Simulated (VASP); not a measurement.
# BN (P6_3mc) in VASP: a series of runs

Runs on BN. Level: LDA. Tasks: relaxation of cell and atoms, single point.

All numbers are computed with VASP 6.6.1; they aren't measurements. Logs are shortened: lines on timing, memory, paths and dates and some standing lists are left out, and cuts for length are marked.

## (1) The cell of the first run

The structure is hexagonal, space group P6_3mc (No. 186). The conventional cell has a = 2.524 Å, b = 2.524 Å, c = 4.176 Å, α = 90.00°, β = 90.00°, γ = 120.00°. Within 2.1 Å of B (site symmetry 3m) lie 4 N at 1.55 to 1.56 Å. N (site symmetry 3m) has 4 B at 1.55 to 1.56 Å within 2.1 Å.

## (2) Relaxation of cell and atoms, LDA

File INCAR:

```
SYSTEM = BN
PREC = Accurate
ENCUT = 600
EDIFF = 1E-7
ISMEAR = 0
SIGMA = 0.02
LREAL = .FALSE.
LASPH = .TRUE.
NELM = 120
ALGO = Normal
ISIF = 3
LWAVE = .FALSE.
LCHARG = .FALSE.
IBRION = 2
NSW = 100
EDIFFG = -0.002
GGA_COMPAT = .FALSE.
NELMIN = 4
```

File KPOINTS:

```
Automatic mesh
0
G
  12 12 6
  0 0 0
```

File POSCAR:

```
BN
1.0
    2.5238408604      0.0000000000      0.0000000000
   -1.2619204302      2.1857103002      0.0000000000
    0.0000000000      0.0000000000      4.1763011208
B N
2 2
Direct
    0.3333333333      0.6666666667     -0.0001425091
    0.6666666667      0.3333333333      0.4998574909
    0.3333333333      0.6666666667      0.3741425091
    0.6666666667      0.3333333333      0.8741425091
```

Potentials or basis: VASP PAW LDA potentials, release 64 (B, N).

Launch:

```console
$ cat potpaw_LDA.64/B/POTCAR potpaw_LDA.64/N/POTCAR > POTCAR
$ mpirun -np 1 vasp_std > vasp.out
```

OUTCAR:

```text
SYSTEM = BN
   PREC = Accurate
   ENCUT = 600
   EDIFF = 1E-7
   ISMEAR = 0
   LREAL = .FALSE.
   LASPH = .TRUE.
   NELM = 120
   ISIF = 3
   IBRION = 2
   NSW = 100
   EDIFFG = -0.002
   NELMIN = 4

 ion  position               nearest neighbor table
   1  0.333  0.667  1.000-   4 1.55   4 1.55   4 1.55   3 1.56
   2  0.667  0.333  0.500-   3 1.55   3 1.55   3 1.55   4 1.56
   3  0.333  0.667  0.374-   2 1.55   2 1.55   2 1.55   1 1.56
   4  0.667  0.333  0.874-   1 1.55   1 1.55   1 1.55   2 1.56

  LATTYP: Found a hexagonal cell.
 ALAT       =     2.5238408604
 C/A-ratio  =     1.6547402756

  Lattice vectors:

 A1 = (   2.5238408604,   0.0000000000,   0.0000000000)
 A2 = (  -1.2619204302,   2.1857103002,   0.0000000000)
 A3 = (   0.0000000000,   0.0000000000,   4.1763011208)

Analysis of symmetry for initial positions (statically):
=====================================================================
 Subroutine PRICEL returns:
 Original cell was already a primitive cell.

 Routine SETGRP: Setting up the symmetry group for a
 hexagonal supercell.

 Subroutine GETGRP returns: Found 12 space group operations
 (whereof  6 operations were pure point group operations)
 out of a pool of 24 trial point group operations.

The static configuration has the point symmetry C_3v.
 The point group associated with its full space group is C_6v.

Analysis of symmetry for dynamics (positions and initial velocities):
=====================================================================
 Subroutine PRICEL returns:
 Original cell was already a primitive cell.

 Routine SETGRP: Setting up the symmetry group for a
 hexagonal supercell.

 Subroutine GETGRP returns: Found 12 space group operations
 (whereof  6 operations were pure point group operations)
 out of a pool of 24 trial point group operations.

The dynamic configuration has the point symmetry C_3v.
 The point group associated with its full space group is C_6v.

 Subroutine INISYM returns: Found 12 space group operations
 (whereof  6 operations are pure point group operations),
 and found     1 'primitive' translations

----------------------------------------------------------------------------------------

                                     Primitive cell

  volume of cell :      23.0381

  direct lattice vectors                    reciprocal lattice vectors
     2.523840860  0.000000000  0.000000000     0.396221495  0.228758587  0.000000000
[... 112 lines left out ...]
  Fermi-wavevector in a.u.,A,eV,Ry     =   1.449771  2.739670 28.597209  2.101836
  Thomas-Fermi vector in A             =   2.567459
   LORBIT       =      0    0 simple, 1 ext, 2 COOP (PROOUT), +10 PAW based schemes
   GGA     = CA    functional components
   LHFCALC =     F    Hartree Fock is set to
   AEXX    =    0.0000 exact exchange contribution
   IVDW    =     0    specifies the selected vdW correction
   LEPSILON=     F    determine dielectric tensor
   LRPA    =     F    only Hartree local field effects (RPA)
 conjugate gradient relaxation of ions
 non-spin polarized calculation
 Gauss-broadening in eV      SIGMA  =   0.02
  energy-cutoff  :      600.00
  volume of cell :       23.04
 maximum number of plane-waves:       780
   NGX = 11   NGY = 11   NGZ = 17

--------------------------------------- Ionic step        1  -------------------------------------------

 number of electron      16.0000002 magnetization

 Free energy of the ion-electron system (eV)
  ---------------------------------------------------
  ext. energy  EPLUGINS =         0.00000000
  ---------------------------------------------------
  free energy    TOTEN  =       -38.76062473 eV

  energy without entropy =      -38.76062473  energy(sigma->0) =      -38.76062473

------------------------ aborting loop because EDIFF is reached ----------------------------------------

  FORCE on cell =-STRESS in cart. coord.  units (eV):
  Direction    XX          YY          ZZ          XY          YZ          ZX
  --------------------------------------------------------------------------------------
  -------------------------------------------------------------------------------------
  Total        0.0586991      0.0586991      0.0546112      0.0000000      0.0000000      0.0000000
  in kB        4.0822108      4.0822108      3.7979224      0.0000000      0.0000000      0.0000000
  external PRESSURE =       3.9874480 kB  Pullay stress =       0.0000000 kB
[... 63 lines left out ...]
--------------------------------------- Ionic step        3  -------------------------------------------

 number of electron      16.0000002 magnetization

 Free energy of the ion-electron system (eV)
  ---------------------------------------------------
  ext. energy  EPLUGINS =         0.00000000
  ---------------------------------------------------
  free energy    TOTEN  =       -38.76065871 eV

  energy without entropy =      -38.76065871  energy(sigma->0) =      -38.76065871

 E-fermi :   8.0004     XC(G=0): -13.2131

 val. band max:        7.8609779637   @ k =   0.0000   0.0000   0.0000
 cond. band min:      12.7684584127   @ k =   0.3333   0.3333   0.0000
 fundamental gap:      4.9074804490
 Fermi energy:         8.0004011556

 k-point     1 :       0.0000    0.0000    0.0000
  band No.  band energies     occupation
      1     -12.6710      2.00000
      2      -8.3431      2.00000
      3      -3.3240      2.00000
      4       5.6766      2.00000
      5       5.6766      2.00000
      6       7.5656      2.00000
      7       7.8610      2.00000
      8       7.8610      2.00000
      9      16.1948      0.00000
     10      16.1948      0.00000
     11      16.4764      0.00000
     12      17.7688      0.00000
[... 331 lines left out ...]
 k-point    24 :       0.3333    0.0000    0.1667
  band No.  band energies     occupation
      1     -10.1558      2.00000
      2      -7.2654      2.00000
      3      -1.1400      2.00000
      4       0.3379      2.00000
      5       1.8282      2.00000
      6       3.4376      2.00000
      7       5.2795      2.00000
      8       5.8984      2.00000
      9      14.7329      0.00000
     10      16.1739      0.00000
     11      18.7930      0.00000
     12      18.9767      0.00000

 [... further k-points ...]

------------------------ aborting loop because EDIFF is reached ----------------------------------------

  FORCE on cell =-STRESS in cart. coord.  units (eV):
  Direction    XX          YY          ZZ          XY          YZ          ZX
  --------------------------------------------------------------------------------------
  -------------------------------------------------------------------------------------
  Total        0.0020177      0.0020177     -0.0025624     -0.0000000     -0.0000000     -0.0000000
  in kB        0.1401795      0.1401795     -0.1780217     -0.0000000     -0.0000000     -0.0000000
  external PRESSURE =       0.0341124 kB  Pullay stress =       0.0000000 kB
[... 19 lines left out ...]
  FREE ENERGIE OF THE ION-ELECTRON SYSTEM (eV)
  ---------------------------------------------------
  free  energy   TOTEN  =       -38.7606587114 eV

  energy  without entropy=      -38.7606587114  energy(sigma->0) =      -38.76065871

 reached required accuracy - stopping structural energy minimisation
```

CONTCAR:

```text
BN
   1.00000000000000
     2.5247053678083500    0.0000000000000000    0.0000000000000000
    -1.2623526839041750    2.1864589855773748    0.0000000000000000
     0.0000000000000000    0.0000000000000000    4.1776320324332321
  B               N
     2     2
Direct
     0.3333333332999970    0.6666666667000030    0.9997987952020759
     0.6666666667000030    0.3333333332999970    0.4997987952020760
     0.3333333332999970    0.6666666667000030    0.3742012047979192
     0.6666666667000030    0.3333333332999970    0.8742012047979193

  0.00000000E+00  0.00000000E+00  0.00000000E+00
  0.00000000E+00  0.00000000E+00  0.00000000E+00
  0.00000000E+00  0.00000000E+00  0.00000000E+00
  0.00000000E+00  0.00000000E+00  0.00000000E+00
```

Wall time 28 s (1 thread of Intel Xeon 8481C, shared host); peak memory 0.14 GiB.

What came out:

```yaml
Free_energy: -38.7607 eV
Relaxed_volume: 5.77 Å³/atom
Relaxed_cell: a = 2.525 Å, b = 2.525 Å, c = 4.178 Å, α = 90.00°, β = 90.00°, γ = 120.00°
Space_group_after_relaxing_to_0.1_Å: P6_3mc (No. 186)
Energy_gained_by_relaxing: 0.0 meV/atom
Ionic_steps: 3
Pressure_after_relaxing: 0.0 GPa
Band_gap_on_the_k_mesh: 4.91 eV (least direct gap 8.27 eV)
```

Final structure:
```
B N
1.0
     2.52471    0.00000    0.00000
    -1.26235    2.18646    0.00000
     0.00000    0.00000    4.17763
B N
2 2
Cartesian
  0.0000 1.4576 4.1768
  1.2624 0.7288 2.0880
  0.0000 1.4576 1.5633
  1.2624 0.7288 3.6521
```

Levels at points of the mesh, in eV from the valence-band top:
```tsv
k point	band 4	band 5	band 6	band 7	band 8	band 9	band 10	band 11	band 12
(0.00, 0.00, 0.00)	-2.18	-2.18	-0.30	0.00	0.00	8.33	8.33	8.62	9.91
(0.50, 0.00, 0.00)	-7.92	-7.04	-5.13	-4.59	-2.17	6.70	7.88	10.59	11.63
(0.00, 0.00, 0.50)	-5.81	-1.21	-1.21	-1.21	-1.21	9.68	9.68	9.92	9.92
(0.50, 0.00, 0.50)	-10.23	-3.88	-3.88	-3.67	-3.67	6.57	6.57	10.13	10.13
```

A k mesh can miss the band edges.

## (3) Single point, LDA (atoms moved along the polar distortion)

File INCAR:

```
SYSTEM = BN
PREC     = Accurate       ! precision mode
ENCUT    = 600            ! plane-wave cutoff, eV
EDIFF    = 1E-6           ! SCF threshold, eV
ISMEAR   = 0              ! smearing method
SIGMA    = 0.01           ! smearing width, eV
LREAL    = .FALSE.        ! projectors in reciprocal space
LASPH    = .TRUE.         ! aspherical terms in the spheres
NELM     = 120            ! most SCF steps
ALGO     = Normal         ! electronic algorithm
ISIF     = 2              ! what is computed and relaxed
LWAVE    = .FALSE.        ! write WAVECAR
LCHARG   = .FALSE.        ! write CHGCAR
NBANDS   = 16             ! bands
GGA_COMPAT= .FALSE.
```

KPOINTS is that of step 2.

File POSCAR:

```
BN
1.0
    2.5231941770      0.0000000000      0.0000000000
   -1.2615970885      2.1851502560      0.0000000000
    0.0000000000      0.0000000000      4.1751300816
B N
2 2
Direct
    0.3333333333      0.6666666667     -0.0001978481
    0.6666666667      0.3333333333      0.4998021519
    0.3333333333      0.6666666667      0.3741978481
    0.6666666667      0.3333333333      0.8741978481
```

Potentials or basis: VASP PAW LDA potentials, release 64 (B, N).

Launch:

```console
$ cat potpaw_LDA.64/B/POTCAR potpaw_LDA.64/N/POTCAR > POTCAR
$ mpirun -np 1 vasp_std > vasp.out
```

Wall time 22 s (1 thread of Intel Xeon 8481C, shared host); peak memory 0.14 GiB.

Results (log left out):

| Property | Result |
| --- | --- |
| Free energy | -38.7605 eV |
| Pressure | 0.7 GPa |
| Band gap on the k mesh | 4.90 eV (least direct gap 8.28 eV) |

Levels at points of the mesh, in eV from the valence-band top:
| k point | band 4 | band 5 | band 6 | band 7 | band 8 | band 9 | band 10 | band 11 | band 12 | band 13 |
| --- | --- | --- | --- | --- | --- | --- | --- | --- | --- | --- |
| (0.00, 0.00, 0.00) | -2.19 | -2.19 | -0.30 | 0.00 | 0.00 | 8.34 | 8.34 | 8.62 | 9.93 | 11.23 |
| (0.50, 0.00, 0.00) | -7.93 | -7.05 | -5.14 | -4.60 | -2.18 | 6.71 | 7.88 | 10.60 | 11.65 | 13.15 |
| (0.00, 0.00, 0.50) | -5.82 | -1.21 | -1.21 | -1.21 | -1.21 | 9.70 | 9.70 | 9.93 | 9.93 | 9.93 |
| (0.50, 0.00, 0.50) | -10.24 | -3.89 | -3.89 | -3.67 | -3.67 | 6.58 | 6.58 | 10.14 | 10.14 | 14.37 |

Caveat: the cell differs from its parent crystal (atoms moved along the polar distortion). A k mesh can miss the band edges.

(Continued in part 2 of 2.)
